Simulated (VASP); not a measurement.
# S (P4/mmm) in VASP: single point with LDA

Aim: the single point of S with LDA.

Program: VASP 6.6.1. These are calculated values, not measurements. Logs are shortened: lines on timing, memory, paths and dates and some standing lists are left out, and cuts for length are marked.

## (1) The cell of the first run

It takes space group P4/mmm (No. 123, tetragonal). The conventional cell has a = 4.106 Å, b = 4.106 Å, c = 5.798 Å, α = 90.00°, β = 90.00°, γ = 90.00°. S (site symmetry 4/mmm) has 4 S at 4.11 Å within 5.4 Å.

## (2) Single point, LDA

Input file INCAR:

```
SYSTEM = S
PREC = Accurate ; ENCUT = 500
EDIFF = 1E-6 ; ISMEAR = 1
SIGMA = 0.05 ; LREAL = .False.
LASPH = .True. ; NELM = 120
ALGO = Normal ; ISIF = 2
LWAVE = .False. ; LCHARG = .True.
LELF = .True. ; LVHAR = .True.
NBANDS = 9 ; GGA_COMPAT = .False.
```

Input file KPOINTS:

```
Automatic mesh
0
Gamma
  6 6 4
  0 0 0
```

Input file POSCAR:

```
S
1.0
    4.1055060000      0.0000000000      0.0000000000
    0.0000000000      4.1055060000      0.0000000000
    0.0000000000      0.0000000000      5.7975110000
S
1
Direct
    0.0000000000      0.0000000000      0.5000000000
```

Potentials or basis: VASP PAW LDA potentials, release 64 (S).

On the command line:

```bash
> cat potpaw_LDA.64/S/POTCAR > POTCAR
> mpirun -np 1 vasp_std > vasp.out
```

OUTCAR:

```text
SYSTEM = S
   PREC = Accurate
   ENCUT = 500
   EDIFF = 1E-6
   ISMEAR = 1
   LREAL = .False.
   LASPH = .True.
   NELM = 120
   ISIF = 2

 ion  position               nearest neighbor table
   1  0.000  0.000  0.500-

  LATTYP: Found a simple tetragonal cell.
 ALAT       =     4.1055060000
 C/A-ratio  =     1.4121306850

  Lattice vectors:

 A1 = (   4.1055060000,   0.0000000000,   0.0000000000)
 A2 = (   0.0000000000,   4.1055060000,   0.0000000000)
 A3 = (   0.0000000000,   0.0000000000,   5.7975110000)

Analysis of symmetry for initial positions (statically):
=====================================================================
 Subroutine PRICEL returns:
 Original cell was already a primitive cell.

 Routine SETGRP: Setting up the symmetry group for a
 simple tetragonal supercell.

 Subroutine GETGRP returns: Found 16 space group operations
 (whereof 16 operations were pure point group operations)
 out of a pool of 16 trial point group operations.

The static configuration has the point symmetry D_4h.

Analysis of symmetry for dynamics (positions and initial velocities):
=====================================================================
 Subroutine PRICEL returns:
 Original cell was already a primitive cell.

 Routine SETGRP: Setting up the symmetry group for a
 simple tetragonal supercell.

 Subroutine GETGRP returns: Found 16 space group operations
 (whereof 16 operations were pure point group operations)
 out of a pool of 16 trial point group operations.

The dynamic configuration has the point symmetry D_4h.

 Subroutine INISYM returns: Found 16 space group operations
 (whereof 16 operations are pure point group operations),
 and found     1 'primitive' translations

----------------------------------------------------------------------------------------

                                     Primitive cell

  volume of cell :      97.7181

  direct lattice vectors                    reciprocal lattice vectors
     4.105506000  0.000000000  0.000000000     0.243575335  0.000000000  0.000000000
     0.000000000  4.105506000  0.000000000     0.000000000  0.243575335  0.000000000
     0.000000000  0.000000000  5.797511000     0.000000000  0.000000000  0.172487814

  length of vectors
     4.105506000  4.105506000  5.797511000     0.243575335  0.243575335  0.172487814

  position of ions in fractional coordinates (direct lattice)
     0.000000000  0.000000000  0.500000000

  ion indices of the primitive-cell ions
   primitive index   ion index
                 1           1

----------------------------------------------------------------------------------------

 KPOINTS: Automatic mesh

Automatic generation of k-mesh.
 Grid dimensions read from file:
 generate k-points for:    6    6    4

 Generating k-lattice:

  Cartesian coordinates                     Fractional coordinates (reciprocal lattice)
     0.040595889  0.000000000  0.000000000     0.166666667  0.000000000  0.000000000
     0.000000000  0.040595889  0.000000000     0.000000000  0.166666667  0.000000000
     0.000000000  0.000000000  0.043121954     0.000000000  0.000000000  0.250000000

  Length of vectors
     0.040595889  0.040595889  0.043121954

  Shift w.r.t. Gamma in fractional coordinates (k-lattice)
     0.000000000  0.000000000  0.000000000

 Subroutine IBZKPT returns following result:
 ===========================================

 Found     30 irreducible k-points:

 Following reciprocal coordinates:
            Coordinates               Weight
  0.000000  0.000000  0.000000      1.000000
  0.166667  0.000000  0.000000      4.000000
  0.333333  0.000000  0.000000      4.000000
  0.500000  0.000000  0.000000      2.000000
  0.166667  0.166667  0.000000      4.000000
  0.333333  0.166667  0.000000      8.000000
[... 16 lines left out ...]
  0.333333  0.000000  0.500000      4.000000
  0.500000  0.000000  0.500000      2.000000
 [... further k-points ...]
   k-points           NKPTS =     30   k-points in BZ     NKDIM =     30   number of bands    NBANDS=      9
   number of dos      NEDOS =    301   number of ions     NIONS =      1
   total plane-waves  NPLWV =  37800
   dimension x,y,z NGX =    30 NGY =   30 NGZ =   42
   dimension x,y,z NGXF=    60 NGYF=   60 NGZF=   84
   ions per type =               1
   NGX,Y,Z   is equivalent  to a cutoff of  12.15, 12.15, 12.04 a.u.
   NGXF,Y,Z  is equivalent  to a cutoff of  24.30, 24.30, 24.09 a.u.
 SYSTEM =  S
   PREC   = accura    normal or accurate (medium, high low for compatibility)
   ISTART =      0    job   : 0-new  1-cont  2-samecut
   ICHARG =      2    charge: 1-file 2-atom 10-const
   ISPIN  =      1    spin polarized calculation?
   LNONCOLLINEAR =      F non collinear calculations
   LSORBIT =      F    spin-orbit coupling
   LASPH  =      T    aspherical Exc in radial PAW
   ENCUT  =  500.0 eV  36.75 Ry    6.06 a.u.   7.49  7.49 10.57*2*pi/ulx,y,z
   NELM   =    120;   NELMIN=  2; NELMDL= -5     # of ELM steps
   EDIFF  = 0.1E-05   stopping-criterion for ELM
   LREAL  =      F    real-space projection
   EDIFFG = 0.1E-04   stopping-criterion for IOM
   NSW    =      0    number of steps for IOM
   IBRION =     -1    ionic relax: 0-MD 1-quasi-New 2-CG
   NFREE  =      0    steps in history (QN), initial steepest desc. (CG)
   ISIF   =      2    stress and relaxation
   ISYM   =      2    0-nonsym 1-usesym 2-fastsym
   POTIM  = 0.5000    time-step for ionic-motion
   TEBEG  =    0.0;   TEEND  =   0.0 temperature during run
   PSTRESS=    0.0 pullay stress
   NELECT =       6.0000    total number of electrons
   NUPDOWN=      -1.0000    fix difference up-down
   EMIN   =  10.00;   EMAX   =-10.00  energy-range for DOS
   EFERMI =   0.00;   METHOD = LEGACY
   ISMEAR =     1;   SIGMA  =   0.05  broadening in eV -4-tet -1-fermi 0-gaus
   EFERMI_NEDOS =   21; number of points for ismear=-14 and -15
   IALGO  =     38    algorithm
   IMIX   =      4    mixing-type and parameters
     AMIX     =   0.40;   BMIX     =  1.00
     AMIX_MAG =   1.60;   BMIX_MAG =  1.00
  volume/ion in A,a.u.               =      97.72       659.43
  Fermi-wavevector in a.u.,A,eV,Ry     =   0.645853  1.220485  5.675343  0.417126
  Thomas-Fermi vector in A             =   1.713644
   LORBIT       =      0    0 simple, 1 ext, 2 COOP (PROOUT), +10 PAW based schemes
   GGA     = CA    functional components
   LHFCALC =     F    Hartree Fock is set to
   AEXX    =    0.0000 exact exchange contribution
   IVDW    =     0    specifies the selected vdW correction
   LEPSILON=     F    determine dielectric tensor
   LRPA    =     F    only Hartree local field effects (RPA)
 non-spin polarized calculation
 Methfessel and Paxton  Order N= 1 SIGMA  =   0.05
  energy-cutoff  :      500.00
  volume of cell :       97.72
 maximum number of plane-waves:      2497
 NGX is ok and might be reduce to    30
   NGX = 15   NGY = 15   NGZ = 21

 number of electron       5.9999998 magnetization

 Free energy of the ion-electron system (eV)
  ---------------------------------------------------
  ext. energy  EPLUGINS =         0.00000000
  ---------------------------------------------------
  free energy    TOTEN  =        -0.66950818 eV

  energy without entropy =       -0.67079842  energy(sigma->0) =       -0.66993826

 E-fermi :  -5.1268     XC(G=0):  -4.3973

 val. band max:       -5.1394848469   @ k =   0.5000   0.0000   0.0000
 cond. band min:      -5.1208531360   @ k =   0.1667   0.1667   0.0000
 fundamental gap:      0.0186317109
 Fermi energy:        -5.1268420418

 k-point     1 :       0.0000    0.0000    0.0000
  band No.  band energies     occupation
      1     -15.6103      2.00000
      2      -5.3072      2.00000
      3      -4.8868     -0.00000
      4      -4.8868     -0.00000
      5       0.3786      0.00000
      6       3.3880      0.00000
      7       4.3576      0.00000
      8       5.4356      0.00000
      9       7.7770      0.00000

 k-point     2 :       0.1667    0.0000    0.0000
  band No.  band energies     occupation
      1     -15.5820      2.00000
      2      -5.2667      2.00055
      3      -5.1881      2.07092
      4      -4.8612     -0.00000
      5       0.7364      0.00000
      6       3.7007      0.00000
      7       4.5879      0.00000
      8       5.0569      0.00000
      9       7.7097      0.00000

 k-point     3 :       0.3333    0.0000    0.0000
  band No.  band energies     occupation
      1     -15.5241      2.00000
      2      -5.7065      2.00000
      3      -5.1830      2.06722
      4      -4.8088     -0.00000
      5       1.5969      0.00000
      6       4.2073      0.00000
      7       4.3519      0.00000
      8       4.3697      0.00000
      9       7.0172      0.00000

 k-point     4 :       0.5000    0.0000    0.0000
  band No.  band energies     occupation
      1     -15.4944      2.00000
      2      -5.9363      2.00000
      3      -5.1395      1.41317
      4      -4.7821     -0.00000
      5       2.5330      0.00000
      6       3.1592      0.00000
      7       4.0628      0.00000
      8       4.7502      0.00000
      9       6.6549      0.00000
[... 205 lines left out ...]
 k-point    22 :       0.1667    0.0000    0.5000
  band No.  band energies     occupation
      1     -15.5791      2.00000
      2      -5.3739      2.00000
      3      -5.1793      2.05914
      4      -4.8577     -0.00000
      5       2.0308      0.00000
      6       2.1119      0.00000
      7       4.7608      0.00000
      8       5.8912      0.00000
      9       6.1104      0.00000

 k-point    23 :       0.3333    0.0000    0.5000
  band No.  band energies     occupation
      1     -15.5215      2.00000
      2      -5.6922      2.00000
      3      -5.2724      2.00030
      4      -4.8057     -0.00000
      5       2.3192      0.00000
      6       3.0004      0.00000
      7       4.6261      0.00000
      8       5.0367      0.00000
      9       6.4602      0.00000

 k-point    24 :       0.5000    0.0000    0.5000
  band No.  band energies     occupation
      1     -15.4919      2.00000
      2      -5.9202      2.00000
      3      -5.2194      2.02511
      4      -4.7792     -0.00000
      5       2.4393      0.00000
      6       3.8176      0.00000
      7       4.1582      0.00000
      8       4.5672      0.00000
      9       6.6507      0.00000

 [... further k-points ...]

------------------------ aborting loop because EDIFF is reached ----------------------------------------

  FORCE on cell =-STRESS in cart. coord.  units (eV):
  Direction    XX          YY          ZZ          XY          YZ          ZX
  --------------------------------------------------------------------------------------
  -------------------------------------------------------------------------------------
  Total       -1.9148287     -1.9148287     -0.0772409      0.0000000     -0.0000000      0.0000000
  in kB      -31.3953663    -31.3953663     -1.2664344      0.0000000     -0.0000000      0.0000000
  external PRESSURE =     -21.3523890 kB  Pullay stress =       0.0000000 kB

 VOLUME and BASIS-vectors are now :
 -----------------------------------------------------------------------------
  energy-cutoff  :      500.00
  volume of cell :       97.72
      direct lattice vectors                 reciprocal lattice vectors
     4.105506000  0.000000000  0.000000000     0.243575335  0.000000000  0.000000000
     0.000000000  4.105506000  0.000000000     0.000000000  0.243575335  0.000000000
     0.000000000  0.000000000  5.797511000     0.000000000  0.000000000  0.172487814

 POSITION                                       TOTAL-FORCE (eV/Angst)
 -----------------------------------------------------------------------------------
      0.00000      0.00000      2.89876         0.000000      0.000000      0.000000
 -----------------------------------------------------------------------------------
    total drift:                                0.000000      0.000000     -0.000000

  FREE ENERGIE OF THE ION-ELECTRON SYSTEM (eV)
  ---------------------------------------------------
  free  energy   TOTEN  =        -0.6695081788 eV

  energy  without entropy=       -0.6707984201  energy(sigma->0) =       -0.66993826
```

Run time: 21 s. Hardware: 1 thread of Intel Xeon 8259CL, shared host; peak memory 0.16 GiB.

Results:

* Free energy: -0.6695 eV
* Pressure: -2.1 GPa
* Band gap on the k mesh: zero (band 3 reaches -4.88 eV, above the bottom of band 4 at -5.14 eV)

Levels at points of the mesh, in eV from the Fermi level:
```csv
k point,band 1,band 2,band 3,band 4,band 5,band 6,band 7,band 8
"(0.00, 0.00, 0.00)",-10.48,-0.18,0.24,0.24,5.51,8.51,9.48,10.56
"(0.50, 0.00, 0.00)",-10.37,-0.81,-0.01,0.34,7.66,8.29,9.19,9.88
"(0.50, 0.50, 0.00)",-10.26,-0.60,-0.60,0.13,7.60,9.72,10.28,10.28
"(0.00, 0.00, 0.50)",-10.48,-0.30,0.24,0.24,6.71,7.15,9.59,11.06
"(0.50, 0.00, 0.50)",-10.37,-0.79,-0.09,0.35,7.57,8.94,9.29,9.69
"(0.50, 0.50, 0.50)",-10.26,-0.58,-0.58,0.07,7.89,9.05,9.05,10.65
```
